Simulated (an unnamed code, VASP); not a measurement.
# Zn in VASP and in the unnamed code

Contents of INCAR:

```
PREC     = Accurate       # precision mode
ENCUT    = 600            # plane-wave cutoff, eV
EDIFF    = 1E-7           # SCF threshold, eV
ISMEAR   = -1             # smearing method
SIGMA    = 0.05           # smearing width, eV
LREAL    = F              # projectors in reciprocal space
LASPH    = T              # aspherical terms in the spheres
NELM     = 100            # most SCF steps
ALGO     = Normal         # electronic algorithm
ISIF     = 3              # what is computed and relaxed
LWAVE    = F              # write WAVECAR
LCHARG   = F              # write CHGCAR
GGA      = PS             # functional
IBRION   = 2              # ionic algorithm
NSW      = 60             # ionic steps
EDIFFG   = -0.005         # ionic threshold
```

KPOINTS

```
Automatic mesh
0
Gamma
  13 13 13
```

Contents of POSCAR:

```
Zn
1.0
    0.0000000000      2.6056705624      2.6056705624
    2.6056705624      0.0000000000      2.6056705624
    2.6056705624      2.6056705624      0.0000000000
Zn
2
Direct
   -0.1250000000     -0.1250000000     -0.1250000000
    0.1250000000      0.1250000000      0.1250000000
```

Input for the unnamed code:

```yaml
crystal:
  lattice:
    - [0.0, 2.6056705624, 2.6056705624]
    - [2.6056705624, 0.0, 2.6056705624]
    - [2.6056705624, 2.6056705624, 0.0]
  atoms:
    - { symbol: Zn, position: [-0.125, -0.125, -0.125] }
    - { symbol: Zn, position: [0.125, 0.125, 0.125] }
kpoints:
  mp_grid: { grid: [13, 13, 13] }
scf:
  occupations: { method: fermi_dirac, width: 0.05 }
hamiltonian:
  xc: pbesol
  pseudopotentials: { kind: paw }
output:
  forces: true
  stress: true
relax:
  f_tol: 0.005
  max_steps: 40
  cell: {}
```

Alike in both runs: task relaxation of cell and atoms; functional PBEsol; k mesh 13 × 13 × 13; occupations fermi-dirac, width 0.05 eV; no spin polarisation.

```csv
,VASP,unnamed code
version,VASP 6.6.1,unnamed code
potentials or method,"VASP PAW PBE potentials, release 64 (Zn)","PAW with the unnamed code's default frozen-core files, scalar-relativistic"
plane-wave cutoff (eV),600,420
valence electrons in the cell,24,24
```

```csv
,VASP,unnamed code,unnamed code less VASP
relaxed volume (Å³/atom),22.73,22.57,-0.156
relaxed length of the cell vector where the two differ most in proportion (Å),4.006,3.997,-0.0092
```

VASP's potentials were made for PBE, not for PBEsol.

Noted on VASP's run: the volume moved by over 15 %.

Cost of the runs:

- unnamed code: 20 s of wall time on 1 thread of an Arm Neoverse V2, started by `dft run input.yaml --threads 1 --pin off --max-ram 2048MiB --backend cpu --events-out ev --progress --plain --runs-dir out`.

Each time is that of a single run on a shared host, so it is rough. The unnamed code's time covers its whole relaxation, of 8 steps. The unnamed code was a development build.
